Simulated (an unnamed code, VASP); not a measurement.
## Two plane-wave programs on NiO

INCAR

```
SYSTEM = NiO
PREC = Accurate
ENCUT = 600
EDIFF = 1E-6
ISMEAR = 0
SIGMA = 0.1
LREAL = .False.
LASPH = .True.
NELM = 200
ALGO = Normal
ISIF = 2
LWAVE = .False.
LCHARG = .False.
ISPIN = 2
MAGMOM = 2 1
LORBIT = 11
LMAXMIX = 4
GGA = PE
NBANDS = 19
GGA_COMPAT = .False.
```

The input KPOINTS:

```
regular mesh
0
Gamma
  8 8 8
  0 0 0
```

Contents of POSCAR:

```
NiO
1.0
    0.0000000000      2.0931687400      2.0931687400
    2.0931687400      0.0000000000      2.0931687400
    2.0931687400      2.0931687400      0.0000000000
Ni O
1 1
Direct
    0.0000000000      0.0000000000      0.0000000000
    0.5000000000      0.5000000000      0.5000000000
```

Input for the unnamed code:

```yaml
crystal:
  lattice:
    - [0.0, 2.09316874, 2.09316874]
    - [2.09316874, 0.0, 2.09316874]
    - [2.09316874, 2.09316874, 0.0]
  atoms:
    - { symbol: Ni, position: [0.0, 0.0, 0.0], spin: 2.0 }
    - { symbol: O, position: [0.5, 0.5, 0.5], spin: 1.0 }
basis:
  ecutwfc: 420
kpoints:
  mp_grid: { grid: [8, 8, 8] }
hamiltonian:
  xc: pbe
scf:
  occupations: { method: gaussian, width: 0.1 }
  lower_state_search: "off"
output:
  forces: true
  stress: true
  eigenvalues: true
  populations: true
magnetization:
  spin_polarized: true
```

Alike in both runs: task single point; functional PBE; k mesh 8 × 8 × 8; occupations gaussian, width 0.1 eV; collinear spin.

```csv
,VASP,unnamed code
version,VASP 6.6.1,unnamed code
potentials or method,"VASP PAW PBE potentials, release 64 (Ni, O)","scalar-relativistic, plane waves, PAW"
plane-wave cutoff (eV),600,420
valence electrons in the cell,16,24
```

VASP gave:

```
gap on the k mesh at the Fermi level (eV)                     : none
pressure (GPa)                                                : 4.1
net moment per atom (μB)                                      : 0.91
size of the moment on the site where the two differ most (μB) : 0.28
```

Task: Which values does the unnamed code return?

Result: gap on the k mesh at the Fermi level (eV): none; pressure (GPa): 4.6; net moment per atom (μB): 0.92; size of the moment on the site where the two differ most (μB): 0.30.

Site moments also hang on the region over which each program counts them. A gap of «none» marks a metal or a gap that the smearing closes. VASP's potentials hold 16 valence electrons a cell and the unnamed code's 24, so a difference there can come from the potentials and not from the codes.

Run times:

- unnamed code: 4.8 s of wall time on 1 thread of an Intel Xeon Platinum 8259CL (Skylake/Cascade Lake), started by `dft run input.yaml --threads 1 --pin off --max-ram 2048MiB --backend cpu --events-out ev --progress --plain --runs-dir out`.

Each run was timed once on a shared host, so it is rough. A run may also have computed things that aren't shown. The unnamed code was a development build.
